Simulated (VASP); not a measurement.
# SnO (Cmce) in VASP: a series of runs, part 2 of 2

VASP 6.6.1.

**4. Single point, PBE**

File INCAR:

```
PREC = Accurate
ENCUT = 520
EDIFF = 1E-6
ISMEAR = 0
SIGMA = 0.02
LREAL = F
LASPH = T
NELM = 60
ALGO = Normal
ISIF = 2
LWAVE = F
LCHARG = T
GGA = PE
LELF = T
LVHAR = T
NBANDS = 50
```

File KPOINTS:

```
regular mesh
0
Gamma
  4 4 1
```

File POSCAR:

```
SnO
1.0
    2.7369120000     -2.7377960000      0.0000000000
    2.7369120000      2.7377960000      0.0000000000
    0.0000000000      0.0000000000     10.2219600000
Sn O
4 4
Direct
    0.7365470000      0.2634530000      0.8638580000
    0.2634530000      0.7365470000      0.1361420000
    0.7634530000      0.2365470000      0.3638580000
    0.2365470000      0.7634530000      0.6361420000
    0.2619440000      0.2380560000      0.2500000000
    0.7380560000      0.7619440000      0.7500000000
    0.2380560000      0.2619440000      0.7500000000
    0.7619440000      0.7380560000      0.2500000000
```

Potentials or basis: VASP PAW PBE potentials, release 64 (Sn_d, O).

The run is started by

```
$ cat potpaw_PBE.64/Sn_d/POTCAR potpaw_PBE.64/O/POTCAR > POTCAR
$ mpirun -np 1 vasp_std > vasp.out
```

OUTCAR:

```text
PREC = Accurate
   ENCUT = 520
   EDIFF = 1E-6
   ISMEAR = 0
   LREAL = F
   LASPH = T
   NELM = 60
   ISIF = 2
   GGA = PE

 ion  position               nearest neighbor table
   1  0.737  0.263  0.864-   6 2.25   7 2.25   7 2.26   6 2.26   4 3.59   4 3.59   4 3.59   4 3.59

   2  0.263  0.737  0.136-   5 2.25   8 2.25   5 2.26   8 2.26   3 3.59   3 3.59   3 3.59   3 3.59

   3  0.763  0.237  0.364-   5 2.25   8 2.25   8 2.26   5 2.26   2 3.59   2 3.59   2 3.59   2 3.59

   4  0.237  0.763  0.636-   6 2.25   7 2.25   6 2.26   7 2.26   1 3.59   1 3.59   1 3.59   1 3.59

   5  0.262  0.238  0.250-   2 2.25   3 2.25   3 2.26   2 2.26
   6  0.738  0.762  0.750-   1 2.25   4 2.25   1 2.26   4 2.26
   7  0.238  0.262  0.750-   1 2.25   4 2.25   4 2.26   1 2.26
   8  0.762  0.738  0.250-   2 2.25   3 2.25   2 2.26   3 2.26

  LATTYP: Found a base centered orthorhombic cell.
 ALAT       =     5.4738240000
 B/A-ratio  =     1.0003229918
 C/A-ratio  =     1.8674257704

  Lattice vectors:

 A1 = (   2.7369120000,  -2.7377960000,   0.0000000000)
 A2 = (   2.7369120000,   2.7377960000,   0.0000000000)
 A3 = (   0.0000000000,   0.0000000000,  10.2219600000)

Analysis of symmetry for initial positions (statically):
=====================================================================
 Subroutine PRICEL returns:
 Original cell was already a primitive cell.

 Routine SETGRP: Setting up the symmetry group for a
 base centered orthorhombic supercell.

 Subroutine GETGRP returns: Found  8 space group operations
 (whereof  4 operations were pure point group operations)
 out of a pool of  8 trial point group operations.

The static configuration has the point symmetry C_2h.
 The point group associated with its full space group is D_2h.

Analysis of symmetry for dynamics (positions and initial velocities):
[... 126 lines left out ...]
     AMIX_MAG =   1.60;   BMIX_MAG =  1.00
  volume/ion in A,a.u.               =      19.15       129.22
  Fermi-wavevector in a.u.,A,eV,Ry     =   1.318346  2.491313 23.647424  1.738037
  Thomas-Fermi vector in A             =   2.448323
   LORBIT       =      0    0 simple, 1 ext, 2 COOP (PROOUT), +10 PAW based schemes
   GGA     = PE    functional components
   LHFCALC =     F    Hartree Fock is set to
   AEXX    =    0.0000 exact exchange contribution
   IVDW    =     0    specifies the selected vdW correction
   LEPSILON=     F    determine dielectric tensor
   LRPA    =     F    only Hartree local field effects (RPA)
 non-spin polarized calculation
 Gauss-broadening in eV      SIGMA  =   0.02
  energy-cutoff  :      520.00
  volume of cell :      153.19
 maximum number of plane-waves:      4172
 NGX is ok and might be reduce to    30

 number of electron      80.0000000 magnetization

 Free energy of the ion-electron system (eV)
  ---------------------------------------------------
  ext. energy  EPLUGINS =         0.00000000
  ---------------------------------------------------
  free energy    TOTEN  =       -45.42405148 eV

  energy without entropy =      -45.42405148  energy(sigma->0) =      -45.42405148

 E-fermi :   6.1251     XC(G=0):  -9.7630

 val. band max:        6.0221843050   @ k =   0.0000   0.0000   0.0000
 cond. band min:       6.5604087908   @ k =   0.5000   0.5000   0.0000
 fundamental gap:      0.5382244858
 Fermi energy:         6.1250790253

 k-point     1 :       0.0000    0.0000    0.0000
  band No.  band energies     occupation
      1     -15.6960      2.00000
      2     -15.6877      2.00000
      3     -15.3522      2.00000
      4     -15.3438      2.00000
      5     -15.3363      2.00000
      6     -15.3355      2.00000
[... 360 lines left out ...]
     49      11.4982      0.00000
     50      11.5180      0.00000

------------------------ aborting loop because EDIFF is reached ----------------------------------------

  FORCE on cell =-STRESS in cart. coord.  units (eV):
  Direction    XX          YY          ZZ          XY          YZ          ZX
  --------------------------------------------------------------------------------------
  -------------------------------------------------------------------------------------
  Total       -0.0385669     -0.0279017     -0.3030901      0.0000000      0.0000000      0.0000000
  in kB       -0.4033661     -0.2918201     -3.1699780      0.0000000      0.0000000      0.0000000
  external PRESSURE =      -1.2883881 kB  Pullay stress =       0.0000000 kB

 VOLUME and BASIS-vectors are now :
 -----------------------------------------------------------------------------
  energy-cutoff  :      520.00
  volume of cell :      153.19
      direct lattice vectors                 reciprocal lattice vectors
     2.736912000 -2.737796000  0.000000000     0.182687642 -0.182628655  0.000000000
     2.736912000  2.737796000  0.000000000     0.182687642  0.182628655  0.000000000
     0.000000000  0.000000000 10.221960000     0.000000000  0.000000000  0.097828596

 POSITION                                       TOTAL-FORCE (eV/Angst)
 -----------------------------------------------------------------------------------
      2.73691     -1.29523      8.83032         0.000000     -0.047743     -0.040139
      2.73691      1.29523      1.39164         0.000000      0.047743      0.040139
      2.73691     -1.44256      3.71934         0.000000      0.047743     -0.040139
      2.73691      1.44256      6.50262         0.000000     -0.047743      0.040139
      1.36846     -0.06540      2.55549         0.000000      0.001666      0.000000
      4.10537      0.06540      7.66647         0.000000     -0.001666      0.000000
      1.36846      0.06540      7.66647         0.000000     -0.001666      0.000000
      4.10537     -0.06540      2.55549         0.000000      0.001666      0.000000
 -----------------------------------------------------------------------------------
    total drift:                                0.000000     -0.000000      0.000000

  FREE ENERGIE OF THE ION-ELECTRON SYSTEM (eV)
  ---------------------------------------------------
  free  energy   TOTEN  =       -45.4240514822 eV

  energy  without entropy=      -45.4240514822  energy(sigma->0) =      -45.42405148
```

OSZICAR:

```text
N       E                     dE             d eps       ncg     rms          rms(c)
DAV:   1     0.104689148373E+04    0.10469E+04   -0.38228E+04   758   0.240E+03
DAV:   2     0.160169886469E+03   -0.88672E+03   -0.84999E+03   724   0.675E+02
DAV:   3    -0.359175200881E+02   -0.19609E+03   -0.18755E+03   816   0.246E+02
DAV:   4    -0.524880356509E+02   -0.16571E+02   -0.16323E+02   814   0.746E+01
DAV:   5    -0.531041097576E+02   -0.61607E+00   -0.61314E+00   804   0.149E+01    0.165E+01
DAV:   6    -0.453857530079E+02    0.77184E+01   -0.32467E+01  1050   0.506E+01    0.688E+00
DAV:   7    -0.454698207460E+02   -0.84068E-01   -0.49455E+00   758   0.969E+00    0.382E+00
DAV:   8    -0.454504623917E+02    0.19358E-01   -0.93696E-01  1064   0.516E+00    0.136E+00
DAV:   9    -0.454209727457E+02    0.29490E-01   -0.15987E-01  1020   0.334E+00    0.403E-01
DAV:  10    -0.454261574976E+02   -0.51848E-02   -0.27562E-02   980   0.132E+00    0.353E-01
DAV:  11    -0.454238636886E+02    0.22938E-02   -0.75643E-03   972   0.727E-01    0.563E-02
DAV:  12    -0.454240641504E+02   -0.20046E-03   -0.22009E-03   832   0.197E-01    0.594E-02
DAV:  13    -0.454240542083E+02    0.99420E-05   -0.11976E-04   904   0.106E-01    0.286E-02
DAV:  14    -0.454240546640E+02   -0.45569E-06   -0.12300E-05   764   0.198E-02    0.163E-02
DAV:  15    -0.454240512739E+02    0.33901E-05   -0.86881E-06   764   0.196E-02    0.315E-03
DAV:  16    -0.454240514822E+02   -0.20827E-06   -0.11683E-06   512   0.784E-03
   1 F= -.45424051E+02 E0= -.45424051E+02  d E =-.225577E-14
```

stdout:

```text
POSCAR found type information on POSCAR SnO
 POSCAR found :  2 types and       8 ions
 scaLAPACK will be used
 LDA part: xc-table for (Slater+PW92), standard interpolation
 POSCAR, INCAR and KPOINTS ok, starting setup
 FFT: planning ... GRIDC
 FFT: planning ... GRID_SOFT
 FFT: planning ... GRID
 WAVECAR not read
 entering main loop
```

Run time: 1.7 min. Hardware: 1 thread of Intel Xeon Platinum 8488C (Sapphire Rapids), shared host; peak memory 0.26 GiB.

Results:

```yaml
Free_energy: -45.4241 eV
Pressure: -0.1 GPa
Largest_force: 0.062 eV/Å
Band_gap_on_the_k_mesh: 0.54 eV
```

Forces on the atoms (eV/Å):
```
Sn   0.000 -0.048 -0.040
Sn   0.000  0.048  0.040
Sn   0.000  0.048 -0.040
Sn   0.000 -0.048  0.040
O    0.000  0.002  0.000
O    0.000 -0.002  0.000
O    0.000 -0.002  0.000
O    0.000  0.002  0.000
```

Stress tensor (GPa, compression positive):
```
-0.04  0.00  0.00
 0.00 -0.03  0.00
 0.00  0.00 -0.32
```

Caveat: the k points lie up to 0.61 Å⁻¹ apart; semilocal functionals underestimate gaps, and a narrow one can read as zero; spin-orbit coupling is left out, which moves the levels of the heavy elements.

**5. Single point, PBE**

File INCAR:

```
SYSTEM = SnO
  ALGO = Normal
  EDIFF = 1E-6
  ENCUT = 520
  GGA = PE
  ISIF = 2
  ISMEAR = 0
  LASPH = .True.
  LCHARG = .False.
  LREAL = .False.
  LWAVE = .False.
  NBANDS = 50
  NELM = 60
  PREC = Accurate
  SIGMA = 0.02
```

File KPOINTS:

```
k-points
0
Gamma
  4 4 2
  0 0 0
```

POSCAR is that of step 4.

The run is started by

```
$ cat potpaw_PBE.64/Sn_d/POTCAR potpaw_PBE.64/O/POTCAR > POTCAR
$ mpirun -np 1 vasp_std > vasp.out
```

It took 2.1 min on 1 thread of Intel Xeon Platinum 8488C (Sapphire Rapids), shared host; peak memory 0.3 GiB.

Results (log left out):

```
Free energy            : -45.4320 eV
Pressure               : -0.2 GPa
Largest force          : 0.050 eV/Å
Band gap on the k mesh : 0.54 eV
```

Forces on the atoms (eV/Å):
```
Sn   0.000 -0.048 -0.014
Sn   0.000  0.048  0.014
Sn   0.000  0.048 -0.014
Sn   0.000 -0.048  0.014
O    0.000 -0.001  0.000
O    0.000  0.001  0.000
O    0.000  0.001  0.000
O    0.000 -0.001  0.000
```

Levels at points of the mesh, in eV from the valence-band top:
```
           k point  band 37  band 38  band 39  band 40  band 41  band 42  band 43  band 44
(0.00, 0.00, 0.00)    -2.84    -2.83    -1.94     0.00     1.74     1.88     3.36     3.36
(0.50, 0.00, 0.00)    -2.32    -2.32    -1.51    -1.51     2.43     2.43     3.01     3.01
(0.50, 0.50, 0.00)    -2.20    -2.20    -1.76    -1.73     0.54     0.56     2.63     2.64
(0.00, 0.00, 0.50)    -2.84    -2.84    -0.70    -0.70     1.69     1.69     3.85     3.85
(0.50, 0.00, 0.50)    -2.00    -2.00    -1.80    -1.80     2.62     2.62     2.80     2.80
(0.50, 0.50, 0.50)    -2.07    -2.07    -2.04    -2.04     1.27     1.27     1.29     1.29
```

Caveat: semilocal functionals underestimate gaps, and a narrow one can read as zero; spin-orbit coupling is left out, which moves the levels of the heavy elements. A k mesh can miss the band edges.

**6. Single point, PBE**

File INCAR:

```
  ALGO = Normal
  EDIFF = 1E-6
  ENCUT = 520
  GGA = PE
  ISIF = 2
  ISMEAR = 0
  LASPH = T
  LCHARG = T
  LELF = T
  LREAL = F
  LVHAR = T
  LWAVE = F
  NBANDS = 50
  NELM = 80
  PREC = Accurate
  SIGMA = 0.02
```

File KPOINTS:

```
Automatic mesh
0
Gamma
  4 4 2
  0.5 0.5 0.5
```

POSCAR is that of step 5.

Potentials or basis: VASP PAW PBE potentials, release 64 (Sn_d, O).

The run is started by

```
$ cat potpaw_PBE.64/Sn_d/POTCAR potpaw_PBE.64/O/POTCAR > POTCAR
$ mpirun -np 1 vasp_std > vasp.out
```

Wall time 65 s (1 thread of Intel Xeon Platinum 8488C (Sapphire Rapids), shared host); peak memory 0.26 GiB.

Results (log left out):

```
Free energy            : -45.4543 eV
Pressure               : -0.2 GPa
Largest force          : 0.049 eV/Å
Band gap on the k mesh : 1.47 eV
```

Forces on the atoms (eV/Å):
```
Sn   0.000 -0.049 -0.005
Sn   0.000  0.049  0.005
Sn   0.000  0.049 -0.005
Sn   0.000 -0.049  0.005
O    0.000 -0.002  0.000
O    0.000  0.002  0.000
O    0.000  0.002  0.000
O    0.000 -0.002  0.000
```

Stress tensor (GPa, compression positive):
```
-0.21  0.00  0.00
 0.00 -0.20  0.00
 0.00  0.00 -0.31
```

Levels at points of the mesh, in eV from the valence-band top:
| k point | band 36 | band 37 | band 38 | band 39 | band 40 | band 41 | band 42 | band 43 | band 44 | band 45 |
| --- | --- | --- | --- | --- | --- | --- | --- | --- | --- | --- |
| (0.12, 0.12, 0.25) | -2.50 | -2.50 | -2.45 | -1.03 | 0.00 | 2.36 | 2.69 | 2.74 | 3.48 | 3.71 |

Caveat: spin-orbit coupling is left out, which moves the levels of the heavy elements; a shifted mesh leaves out Γ, where band edges can lie. A k mesh can miss the band edges.

**7. The runs side by side**

```csv
k mesh,gap on the mesh (eV),pressure (GPa),largest force (eV/Å)
1 × 1 × 1,-,9.8,2.37
2 × 2 × 1,0.53,-0.8,0.13
4 × 4 × 1,0.54,-0.1,0.06
4 × 4 × 2,0.54,-0.2,0.05
"4 × 4 × 2, shifted",1.47,-0.2,0.05
```

Alike in all rows: task single point; level PBE; potentials or basis VASP PAW PBE potentials, release 64 (Sn_d, O); no spin polarisation; cell as given; cutoff (eV) 520; smearing gaussian 0.02 eV.

Caveats: some runs use coarse meshes; spin-orbit coupling is left out, which moves the levels of the heavy elements; semilocal functionals underestimate gaps, and a narrow one can read as zero (at least some runs); forces of over 1 eV/Å act on the atoms, so gaps and moduli don't describe the material at rest (at least some runs); a shifted mesh leaves out Γ, where band edges can lie (at least some runs).

Total energies depend on the potentials used, so only differences within one code and one set of settings carry meaning.
